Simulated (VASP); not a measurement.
# BaTiO3 (R3m) in VASP: single point with PBE

Aim: the single point of BaTiO3 with PBE.

Program: VASP 6.6.1. These are calculated values, not measurements. Logs are shortened: lines on timing, memory, paths and dates and some standing lists are left out, and cuts for length are marked.

### 1 The cell of the first run

Symmetry: R3m, No. 160, trigonal system. The conventional cell has a = 5.674 Å, b = 5.674 Å, c = 6.984 Å, α = 90.00°, β = 90.00°, γ = 120.00°. Within 3.7 Å of Ba (site symmetry 3m) lie 12 O at 2.77 to 2.92 Å and 8 Ti at 3.40 to 3.58 Å. Ti (site symmetry 3m) has 6 O at 1.88 to 2.15 Å within 2.5 Å. O (site symmetry m) has 2 Ti at 1.88 to 2.15 Å within 2.5 Å.

### 2 Single point, PBE (12.98 Å³/atom)

Contents of INCAR:

```
PREC = Accurate ; ENCUT = 1340
EDIFF = 1E-6 ; ISMEAR = 0
SIGMA = 0.02 ; LREAL = F
LASPH = T ; NELM = 120
ALGO = Normal ; ISIF = 2
LWAVE = F ; LCHARG = F
GGA = PE ; NBANDS = 28
GGA_COMPAT = F
```

Contents of KPOINTS:

```
Automatic mesh
0
Gamma
  6 6 6
```

Contents of POSCAR:

```
BaTiO3
1.0
    2.8368957788      1.6378825416      2.3279827511
   -2.8368957788      1.6378825416      2.3279827511
    0.0000000000     -3.2757650831      2.3279827511
Ba Ti O
1 1 3
Direct
    0.0027765409      0.0027765409      0.0027765409
    0.5153296475      0.5153296475      0.5153296475
    0.4894117898      0.4894117898      0.9817702320
    0.4894117898      0.9817702320      0.4894117898
    0.9817702320      0.4894117898      0.4894117898
```

Potentials or basis: VASP PAW PBE potentials, release 64 (Ba_sv, Ti_sv, O_h).

On the command line:

```
cat potpaw_PBE.64/Ba_sv/POTCAR potpaw_PBE.64/Ti_sv/POTCAR potpaw_PBE.64/O_h/POTCAR > POTCAR
mpirun -np 1 vasp_std > vasp.out
```

OUTCAR:

```text
PREC = Accurate
   ENCUT = 1340
   EDIFF = 1E-6
   ISMEAR = 0
   LREAL = F
   LASPH = T
   NELM = 120
   ISIF = 2
   GGA = PE

 ion  position               nearest neighbor table
   1  0.003  0.003  0.003-   4 2.77   5 2.77   3 2.77   3 2.84   3 2.84   4 2.84   5 2.84   5 2.84
                             4 2.84   5 2.92   4 2.92   3 2.92   2 3.40   2 3.45   2 3.45   2 3.45
   2  0.515  0.515  0.515-   3 1.88   4 1.88   5 1.88   3 2.15   4 2.15   5 2.15   1 3.40   1 3.45
                             1 3.45   1 3.45   1 3.51   1 3.51   1 3.51   1 3.58
   3  0.489  0.489  0.982-   2 1.88   2 2.15   1 2.77   1 2.84   1 2.84   1 2.92
   4  0.489  0.982  0.489-   2 1.88   2 2.15   1 2.77   1 2.84   1 2.84   1 2.92
   5  0.982  0.489  0.489-   2 1.88   2 2.15   1 2.77   1 2.84   1 2.84   1 2.92

  LATTYP: Found a trigonal (rhomboedric) cell.
 ALAT       =     4.0187237488
 COS(alpha) =     0.0033550946

  Lattice vectors:

 A1 = (   2.8368957788,   1.6378825416,   2.3279827511)
 A2 = (  -2.8368957788,   1.6378825416,   2.3279827511)
 A3 = (   0.0000000000,  -3.2757650831,   2.3279827511)

Analysis of symmetry for initial positions (statically):
=====================================================================
 Subroutine PRICEL returns:
 Original cell was already a primitive cell.

 Routine SETGRP: Setting up the symmetry group for a
 trigonal (rhombohedral) supercell.

 Subroutine GETGRP returns: Found  6 space group operations
 (whereof  6 operations were pure point group operations)
 out of a pool of 12 trial point group operations.

The static configuration has the point symmetry C_3v.

Analysis of symmetry for dynamics (positions and initial velocities):
=====================================================================
 Subroutine PRICEL returns:
 Original cell was already a primitive cell.

 Routine SETGRP: Setting up the symmetry group for a
 trigonal (rhombohedral) supercell.

 Subroutine GETGRP returns: Found  6 space group operations
 (whereof  6 operations were pure point group operations)
 out of a pool of 12 trial point group operations.

The dynamic configuration has the point symmetry C_3v.

 Subroutine INISYM returns: Found  6 space group operations
 (whereof  6 operations are pure point group operations),
 and found     1 'primitive' translations

----------------------------------------------------------------------------------------

                                     Primitive cell

  volume of cell :      64.9019

  direct lattice vectors                    reciprocal lattice vectors
     2.836895779  1.637882542  2.327982751     0.176248984  0.101757399  0.143185482
    -2.836895779  1.637882542  2.327982751    -0.176248984  0.101757399  0.143185482
     0.000000000 -3.275765083  2.327982751     0.000000000 -0.203514797  0.143185482

  length of vectors
     4.018723749  4.018723749  4.018723749     0.248838010  0.248838010  0.248838010

  position of ions in fractional coordinates (direct lattice)
     0.002776541  0.002776541  0.002776541
     0.515329648  0.515329648  0.515329648
     0.489411790  0.489411790  0.981770232
     0.489411790  0.981770232  0.489411790
     0.981770232  0.489411790  0.489411790

  ion indices of the primitive-cell ions
   primitive index   ion index
                 1           1
                 2           2
                 3           3
                 4           4
                 5           5

----------------------------------------------------------------------------------------

 KPOINTS: Automatic mesh

Automatic generation of k-mesh.
 Grid dimensions read from file:
 generate k-points for:    6    6    6

 Generating k-lattice:

  Cartesian coordinates                     Fractional coordinates (reciprocal lattice)
     0.029374831  0.016959566  0.023864247     0.166666667  0.000000000  0.000000000
    -0.029374831  0.016959566  0.023864247     0.000000000  0.166666667  0.000000000
     0.000000000 -0.033919133  0.023864247    -0.000000000 -0.000000000  0.166666667

  Length of vectors
     0.041473002  0.041473002  0.041473002

  Shift w.r.t. Gamma in fractional coordinates (k-lattice)
     0.000000000  0.000000000  0.000000000

 Subroutine IBZKPT returns following result:
 ===========================================

 Found     32 irreducible k-points:

 Following reciprocal coordinates:
            Coordinates               Weight
  0.000000  0.000000  0.000000      1.000000
  0.166667 -0.000000  0.000000      6.000000
  0.333333 -0.000000  0.000000      6.000000
  0.500000  0.000000 -0.000000      3.000000
  0.166667  0.166667  0.000000      6.000000
  0.333333  0.166667 -0.000000     12.000000
[... 16 lines left out ...]
  0.500000  0.500000  0.166667      6.000000
 -0.333333  0.500000  0.166667     12.000000
 [... further k-points ...]
   k-points           NKPTS =     32   k-points in BZ     NKDIM =     32   number of bands    NBANDS=     28
   number of dos      NEDOS =    301   number of ions     NIONS =      5
   total plane-waves  NPLWV = 110592
   dimension x,y,z NGX =    48 NGY =   48 NGZ =   48
   dimension x,y,z NGXF=    96 NGYF=   96 NGZF=   96
   ions per type =               1   1   3
   NGX,Y,Z   is equivalent  to a cutoff of  19.86, 19.86, 19.86 a.u.
   NGXF,Y,Z  is equivalent  to a cutoff of  39.71, 39.71, 39.71 a.u.
 SYSTEM =  unknown system
   PREC   = accura    normal or accurate (medium, high low for compatibility)
   ISTART =      0    job   : 0-new  1-cont  2-samecut
   ICHARG =      2    charge: 1-file 2-atom 10-const
   ISPIN  =      1    spin polarized calculation?
   LNONCOLLINEAR =      F non collinear calculations
   LSORBIT =      F    spin-orbit coupling
   LASPH  =      T    aspherical Exc in radial PAW
   ENCUT  = 1340.0 eV  98.49 Ry    9.92 a.u.  11.99 11.99 11.99*2*pi/ulx,y,z
   NELM   =    120;   NELMIN=  2; NELMDL= -5     # of ELM steps
   EDIFF  = 0.1E-05   stopping-criterion for ELM
   LREAL  =      F    real-space projection
   EDIFFG = 0.1E-04   stopping-criterion for IOM
   NSW    =      0    number of steps for IOM
   IBRION =     -1    ionic relax: 0-MD 1-quasi-New 2-CG
   NFREE  =      0    steps in history (QN), initial steepest desc. (CG)
   ISIF   =      2    stress and relaxation
   ISYM   =      2    0-nonsym 1-usesym 2-fastsym
   POTIM  = 0.5000    time-step for ionic-motion
   TEBEG  =    0.0;   TEEND  =   0.0 temperature during run
   PSTRESS=    0.0 pullay stress
   NELECT =      40.0000    total number of electrons
   NUPDOWN=      -1.0000    fix difference up-down
   EMIN   =  10.00;   EMAX   =-10.00  energy-range for DOS
   EFERMI =   0.00;   METHOD = LEGACY
   ISMEAR =     0;   SIGMA  =   0.02  broadening in eV -4-tet -1-fermi 0-gaus
   EFERMI_NEDOS =   21; number of points for ismear=-14 and -15
   IALGO  =     38    algorithm
   IMIX   =      4    mixing-type and parameters
     AMIX     =   0.40;   BMIX     =  1.00
     AMIX_MAG =   1.60;   BMIX_MAG =  1.00
  volume/ion in A,a.u.               =      12.98        87.60
  Fermi-wavevector in a.u.,A,eV,Ry     =   1.393186  2.632740 26.408464  1.940967
  Thomas-Fermi vector in A             =   2.516856
   LORBIT       =      0    0 simple, 1 ext, 2 COOP (PROOUT), +10 PAW based schemes
   GGA     = PE    functional components
   LHFCALC =     F    Hartree Fock is set to
   AEXX    =    0.0000 exact exchange contribution
   IVDW    =     0    specifies the selected vdW correction
   LEPSILON=     F    determine dielectric tensor
   LRPA    =     F    only Hartree local field effects (RPA)
 non-spin polarized calculation
 Gauss-broadening in eV      SIGMA  =   0.02
  energy-cutoff  :     1340.00
  volume of cell :       64.90
 maximum number of plane-waves:      7247
   NGX = 23   NGY = 23   NGZ = 23

 number of electron      40.0000001 magnetization

 Free energy of the ion-electron system (eV)
  ---------------------------------------------------
  ext. energy  EPLUGINS =         0.00000000
  ---------------------------------------------------
  free energy    TOTEN  =       -40.04849476 eV

  energy without entropy =      -40.04849476  energy(sigma->0) =      -40.04849476

 E-fermi :   4.1330     XC(G=0): -11.1808

 val. band max:        4.0321638273   @ k =   0.5000   0.5000   0.5000
 cond. band min:       6.4267747269   @ k =   0.0000   0.0000   0.0000
 fundamental gap:      2.3946108996
 Fermi energy:         4.1330228380

 k-point     1 :       0.0000    0.0000    0.0000
  band No.  band energies     occupation
      1     -52.2899      2.00000
      2     -28.5396      2.00000
      3     -28.5396      2.00000
      4     -28.5394      2.00000
      5     -20.7873      2.00000
      6     -12.7645      2.00000
[... 20 lines left out ...]
     27       9.1113      0.00000
     28      11.2817      0.00000

 k-point     2 :       0.1667   -0.0000    0.0000
  band No.  band energies     occupation
      1     -52.2896      2.00000
      2     -28.5522      2.00000
      3     -28.5391      2.00000
      4     -28.5389      2.00000
      5     -20.7599      2.00000
      6     -12.7824      2.00000
[... 20 lines left out ...]
     27       9.6288      0.00000
     28      11.9291      0.00000

 k-point     3 :       0.3333   -0.0000    0.0000
  band No.  band energies     occupation
      1     -52.2892      2.00000
      2     -28.5772      2.00000
      3     -28.5382      2.00000
      4     -28.5380      2.00000
      5     -20.7041      2.00000
      6     -12.8952      2.00000
[... 20 lines left out ...]
     27      10.8377      0.00000
     28      12.3324      0.00000

 k-point     4 :       0.5000    0.0000   -0.0000
  band No.  band energies     occupation
      1     -52.2889      2.00000
      2     -28.5896      2.00000
      3     -28.5377      2.00000
      4     -28.5375      2.00000
      5     -20.6756      2.00000
      6     -12.9727      2.00000
[... 578 lines left out ...]
     27      11.5018      0.00000
     28      12.4611      0.00000

 k-point    23 :       0.5000    0.5000    0.1667
  band No.  band energies     occupation
      1     -52.2878      2.00000
      2     -28.5859      2.00000
      3     -28.5855      2.00000
      4     -28.5478      2.00000
      5     -20.5881      2.00000
      6     -12.2849      2.00000
[... 20 lines left out ...]
     27      12.5184      0.00000
     28      12.8428      0.00000

 k-point    24 :      -0.3333    0.5000    0.1667
  band No.  band energies     occupation
      1     -52.2880      2.00000
      2     -28.5865      2.00000
      3     -28.5736      2.00000
      4     -28.5483      2.00000
      5     -20.6057      2.00000
      6     -12.4566      2.00000
[... 20 lines left out ...]
     27      12.1675      0.00000
     28      12.6356      0.00000

 [... further k-points ...]

------------------------ aborting loop because EDIFF is reached ----------------------------------------

  FORCE on cell =-STRESS in cart. coord.  units (eV):
  Direction    XX          YY          ZZ          XY          YZ          ZX
  --------------------------------------------------------------------------------------
  -------------------------------------------------------------------------------------
  Total        1.9309677      1.9309677      1.9122365     -0.0000000      0.0000000      0.0000000
  in kB       47.6681672     47.6681672     47.2057662     -0.0000000      0.0000000      0.0000000
  external PRESSURE =      47.5140335 kB  Pullay stress =       0.0000000 kB

 VOLUME and BASIS-vectors are now :
 -----------------------------------------------------------------------------
  energy-cutoff  :     1340.00
  volume of cell :       64.90
      direct lattice vectors                 reciprocal lattice vectors
     2.836895779  1.637882542  2.327982751     0.176248984  0.101757399  0.143185482
    -2.836895779  1.637882542  2.327982751    -0.176248984  0.101757399  0.143185482
     0.000000000 -3.275765083  2.327982751     0.000000000 -0.203514797  0.143185482

 POSITION                                       TOTAL-FORCE (eV/Angst)
 -----------------------------------------------------------------------------------
      0.00000      0.00000      0.01939         0.000000     -0.000000     -0.042113
      0.00000      0.00000      3.59904         0.000000     -0.000000     -0.036960
      0.00000     -1.61285      4.56423         0.000000     -0.011050      0.026358
     -1.39677      0.80643      4.56423        -0.009569      0.005525      0.026358
      1.39677      0.80643      4.56423         0.009569      0.005525      0.026358
 -----------------------------------------------------------------------------------
    total drift:                               -0.000000      0.000000      0.000098

  FREE ENERGIE OF THE ION-ELECTRON SYSTEM (eV)
  ---------------------------------------------------
  free  energy   TOTEN  =       -40.0484947609 eV

  energy  without entropy=      -40.0484947609  energy(sigma->0) =      -40.04849476
```

Wall time 3.2 min (1 thread of Intel Xeon Platinum 8259CL at 2.50GHz (Skylake/Cascade Lake), shared host); peak memory 0.49 GiB.

What came out:

```yaml
Free_energy: -40.0485 eV
Pressure: 4.8 GPa
Largest_force: 0.042 eV/Å
Band_gap_on_the_k_mesh: 2.39 eV (least direct gap 2.82 eV)
```

Forces in eV/Å, atoms in the order of the input:
```
Ba   0.000  0.000 -0.042
Ti   0.000  0.000 -0.037
O    0.000 -0.011  0.026
O   -0.010  0.006  0.026
O    0.010  0.006  0.026
```

Caveat: the cell stands under pressure; spin-orbit coupling is left out, which moves the levels of the heavy elements.
